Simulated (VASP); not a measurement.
# AlCu3 (Cmmm) in VASP: relaxation of cell and atoms with PBE

Aim: the relaxation of cell and atoms of AlCu3 with PBE.

Everything below comes from runs of VASP 6.6.1. Logs are shortened: lines on timing, memory, paths and dates and some standing lists are left out, and cuts for length are marked.

**1. The cell of the first run**

Symmetry: Cmmm, No. 65, orthorhombic system. Conventional cell: a = 5.170 Å, b = 7.336 Å, c = 2.663 Å, α = 90.00°, β = 90.00°, γ = 90.00°. Within 3.4 Å of Al (site symmetry mmm) lie 10 Cu at 2.58 to 2.61 Å and 2 Al at 2.66 Å. Cu (site symmetry 2/m) has 8 Cu at 2.58 to 2.66 Å and 4 Al at 2.61 Å within 3.4 Å. Within 3.4 Å of Cu (site symmetry mmm) lie 2 Al at 2.58 Å and 10 Cu at 2.61 to 2.66 Å.

**2. Relaxation of cell and atoms, PBE**

INCAR reads:

```
SYSTEM = AlCu3
PREC = Accurate
ENCUT = 600
EDIFF = 1E-6
ISMEAR = 0
SIGMA = 0.1
LREAL = .False.
LASPH = .True.
NELM = 60
ALGO = Fast
ISIF = 3
LWAVE = .False.
LCHARG = .False.
GGA = PE
IBRION = 2
NSW = 100
EDIFFG = -0.01
```

KPOINTS reads:

```
regular mesh
0
Gamma
  12 12 18
  0 0 0
```

POSCAR reads:

```
AlCu3
1.0
    2.5849497309     -3.6682456126      0.0000000000
    2.5849497309      3.6682456126      0.0000000000
    0.0000000000      0.0000000000      2.6628241212
Al Cu
1 3
Direct
    0.0000000000      0.0000000000      0.0000000000
    0.0000000000      0.5000000000      0.5000000000
    0.5000000000      0.5000000000      0.0000000000
    0.5000000000      0.0000000000      0.5000000000
```

Potentials or basis: VASP PAW PBE potentials, release 64 (Al, Cu).

On the command line:

```
$ cat potpaw_PBE.64/Al/POTCAR potpaw_PBE.64/Cu/POTCAR > POTCAR
$ mpirun -np 1 vasp_std > vasp.out
```

OUTCAR:

```text
SYSTEM = AlCu3
   PREC = Accurate
   ENCUT = 600
   EDIFF = 1E-6
   ISMEAR = 0
   LREAL = .False.
   LASPH = .True.
   NELM = 60
   ISIF = 3
   GGA = PE
   IBRION = 2
   NSW = 100
   EDIFFG = -0.01

 ion  position               nearest neighbor table
   1  0.000  0.000  0.000-   3 2.58   3 2.58   4 2.61   2 2.61   4 2.61   2 2.61   2 2.61   4 2.61
                             4 2.61   2 2.61
   2  0.000  0.500  0.500-   4 2.58   4 2.58   1 2.61   1 2.61   3 2.61   1 2.61   1 2.61   3 2.61
                             3 2.61   3 2.61
   3  0.500  0.500  0.000-   1 2.58   1 2.58   4 2.61   2 2.61   4 2.61   4 2.61   4 2.61   2 2.61
                             2 2.61   2 2.61
   4  0.500  0.000  0.500-   2 2.58   2 2.58   3 2.61   1 2.61   3 2.61   3 2.61   3 2.61   1 2.61
                             1 2.61   1 2.61

  LATTYP: Found a base centered orthorhombic cell.
 ALAT       =     5.1698994618
 B/A-ratio  =     1.4190781232
 C/A-ratio  =     0.5150630377

  Lattice vectors:

 A1 = (   2.5849497309,  -3.6682456126,   0.0000000000)
 A2 = (   2.5849497309,   3.6682456126,   0.0000000000)
 A3 = (   0.0000000000,   0.0000000000,   2.6628241212)

Analysis of symmetry for initial positions (statically):
=====================================================================
 Subroutine PRICEL returns:
 Original cell was already a primitive cell.

 Routine SETGRP: Setting up the symmetry group for a
 base centered orthorhombic supercell.

 Subroutine GETGRP returns: Found  8 space group operations
 (whereof  8 operations were pure point group operations)
 out of a pool of  8 trial point group operations.

The static configuration has the point symmetry D_2h.

Analysis of symmetry for dynamics (positions and initial velocities):
=====================================================================
 Subroutine PRICEL returns:
 Original cell was already a primitive cell.

 Routine SETGRP: Setting up the symmetry group for a
 base centered orthorhombic supercell.

 Subroutine GETGRP returns: Found  8 space group operations
 (whereof  8 operations were pure point group operations)
 out of a pool of  8 trial point group operations.

The dynamic configuration has the point symmetry D_2h.

 Subroutine INISYM returns: Found  8 space group operations
 (whereof  8 operations are pure point group operations),
 and found     1 'primitive' translations

----------------------------------------------------------------------------------------

                                     Primitive cell

[... 100 lines left out ...]
   ISIF   =      3    stress and relaxation
   ISYM   =      2    0-nonsym 1-usesym 2-fastsym
   POTIM  = 0.5000    time-step for ionic-motion
   TEBEG  =    0.0;   TEEND  =   0.0 temperature during run
   PSTRESS=    0.0 pullay stress
   NELECT =      36.0000    total number of electrons
   NUPDOWN=      -1.0000    fix difference up-down
   EMIN   =  10.00;   EMAX   =-10.00  energy-range for DOS
   EFERMI =   0.00;   METHOD = LEGACY
   ISMEAR =     0;   SIGMA  =   0.10  broadening in eV -4-tet -1-fermi 0-gaus
   EFERMI_NEDOS =   21; number of points for ismear=-14 and -15
   IALGO  =     68    algorithm
   IMIX   =      4    mixing-type and parameters
     AMIX     =   0.40;   BMIX     =  1.00
     AMIX_MAG =   1.60;   BMIX_MAG =  1.00
  volume/ion in A,a.u.               =      12.62        85.20
  Fermi-wavevector in a.u.,A,eV,Ry     =   1.462451  2.763632 29.099638  2.138763
  Thomas-Fermi vector in A             =   2.578663
   LORBIT       =      0    0 simple, 1 ext, 2 COOP (PROOUT), +10 PAW based schemes
   GGA     = PE    functional components
   LHFCALC =     F    Hartree Fock is set to
   AEXX    =    0.0000 exact exchange contribution
   IVDW    =     0    specifies the selected vdW correction
   LEPSILON=     F    determine dielectric tensor
   LRPA    =     F    only Hartree local field effects (RPA)
 conjugate gradient relaxation of ions
 non-spin polarized calculation
 RMM-DIIS sequential band-by-band and
 Gauss-broadening in eV      SIGMA  =   0.10
  energy-cutoff  :      600.00
  volume of cell :       50.50
 maximum number of plane-waves:      1711
   NGX = 17   NGY = 17   NGZ = 11

--------------------------------------- Ionic step        1  -------------------------------------------

 number of electron      36.0000024 magnetization

 Free energy of the ion-electron system (eV)
  ---------------------------------------------------
  ext. energy  EPLUGINS =         0.00000000
  ---------------------------------------------------
  free energy    TOTEN  =       -15.47967482 eV

  energy without entropy =      -15.47503503  energy(sigma->0) =      -15.47735492

------------------------ aborting loop because EDIFF is reached ----------------------------------------

  FORCE on cell =-STRESS in cart. coord.  units (eV):
  Direction    XX          YY          ZZ          XY          YZ          ZX
  --------------------------------------------------------------------------------------
  -------------------------------------------------------------------------------------
  Total        0.5317719     -0.2961998      0.5400340      0.0000000      0.0000000      0.0000000
  in kB       16.8714719     -9.3975015     17.1336030      0.0000000      0.0000000      0.0000000
  external PRESSURE =       8.2025245 kB  Pullay stress =       0.0000000 kB
[... 253 lines left out ...]
--------------------------------------- Ionic step        8  -------------------------------------------

 number of electron      36.0000027 magnetization

 Free energy of the ion-electron system (eV)
  ---------------------------------------------------
  ext. energy  EPLUGINS =         0.00000000
  ---------------------------------------------------
  free energy    TOTEN  =       -15.50237605 eV

  energy without entropy =      -15.49744631  energy(sigma->0) =      -15.49991118

 E-fermi :   8.0652     XC(G=0): -12.0547

 val. band max:        8.0640318975   @ k =   0.5000  -0.0000   0.1111
 cond. band min:       8.0796740117   @ k =   0.5000  -0.0000   0.0000
 fundamental gap:      0.0156421142
 Fermi energy:         8.0651780220

 k-point     1 :       0.0000    0.0000    0.0000
  band No.  band energies     occupation
      1      -2.2641      2.00000
      2       2.7179      2.00000
      3       3.3101      2.00000
      4       3.4461      2.00000
      5       3.7466      2.00000
      6       4.5007      2.00000
[... 589 lines left out ...]
     21      15.0539      0.00000
     22      16.1282      0.00000

 [... further k-points ...]
[... 5 lines left out ...]
  --------------------------------------------------------------------------------------
  -------------------------------------------------------------------------------------
  Total       -0.0238024     -0.0335985     -0.0033608      0.0000000      0.0000000      0.0000000
  in kB       -0.7522119     -1.0617916     -0.1062099      0.0000000      0.0000000      0.0000000
  external PRESSURE =      -0.6400711 kB  Pullay stress =       0.0000000 kB
[... 19 lines left out ...]
  FREE ENERGIE OF THE ION-ELECTRON SYSTEM (eV)
  ---------------------------------------------------
  free  energy   TOTEN  =       -15.5023760525 eV

  energy  without entropy=      -15.4974463100  energy(sigma->0) =      -15.49991118

 reached required accuracy - stopping structural energy minimisation
```

OSZICAR:

```text
N       E                     dE             d eps       ncg     rms          rms(c)
DAV:   1     0.258011518688E+03    0.25801E+03   -0.17582E+04 19192   0.282E+03
DAV:   2    -0.233014634871E+01   -0.26034E+03   -0.25407E+03 18920   0.411E+02
DAV:   3    -0.191633168927E+02   -0.16833E+02   -0.16135E+02 22180   0.156E+02
[... 97 lines left out ...]
RMM:   5    -0.155023627685E+02    0.15843E-04   -0.85430E-04 20419   0.388E-01    0.275E-02
RMM:   6    -0.155023684829E+02   -0.57144E-05   -0.26161E-04 20692   0.197E-01    0.143E-02
RMM:   7    -0.155023755908E+02   -0.71079E-05   -0.76739E-05 22635   0.769E-02    0.644E-03
RMM:   8    -0.155023756359E+02   -0.45101E-07   -0.12982E-05 18636   0.479E-02    0.554E-03
RMM:   9    -0.155023760525E+02   -0.41666E-06   -0.54683E-06 14312   0.234E-02
   8 F= -.15502376E+02 E0= -.15499911E+02  d E =-.304712E-03
```

Wall time 60 min (1 thread of Oxide Virtual Turin-like, shared host); peak memory 0.56 GiB.

Results:

```yaml
Free_energy: -15.5024 eV
Relaxed_volume: 12.67 Å³/atom
Relaxed_cell: a = 4.346 Å, b = 4.346 Å, c = 2.768 Å, α = 90.00°, β = 90.00°, γ = 104.19°
Space_group_after_relaxing_to_0.1_Å: Cmmm (No. 65)
Energy_gained_by_relaxing: 5.7 meV/atom
Ionic_steps: 8
Pressure_after_relaxing: -0.1 GPa
Band_gap_on_the_k_mesh: zero (bands 18 and 19 overlap by 4.27 eV)
```

Step by step:
```
step  energy change (eV)  largest force (eV/Å)  pressure (GPa)  volume (Å³)
   1              0.0000                0.0000            0.82        50.50
   2             -0.0050                0.0000           -0.39        50.97
   3             -0.0058                0.0000           -1.50        51.32
   4             -0.0090                0.0000           -1.37        51.25
   5             -0.0156                0.0000           -2.50        51.03
   6             -0.0224                0.0000            0.31        50.53
   7             -0.0224                0.0000            0.40        50.51
   8             -0.0227                0.0000           -0.06        50.70
```

Final structure:
```yaml
crystal:
  lattice:
    - [2.67011, -3.42940, 0.00000]
    - [2.67011, 3.42940, 0.00000]
    - [0.00000, 0.00000, 2.76830]
  atoms:
    - { symbol: Al, position: [0.00000, 0.00000, 0.00000] }
    - { symbol: Cu, position: [0.00000, 0.50000, 0.50000] }
    - { symbol: Cu, position: [0.50000, 0.50000, 0.00000] }
    - { symbol: Cu, position: [0.50000, 0.00000, 0.50000] }
```
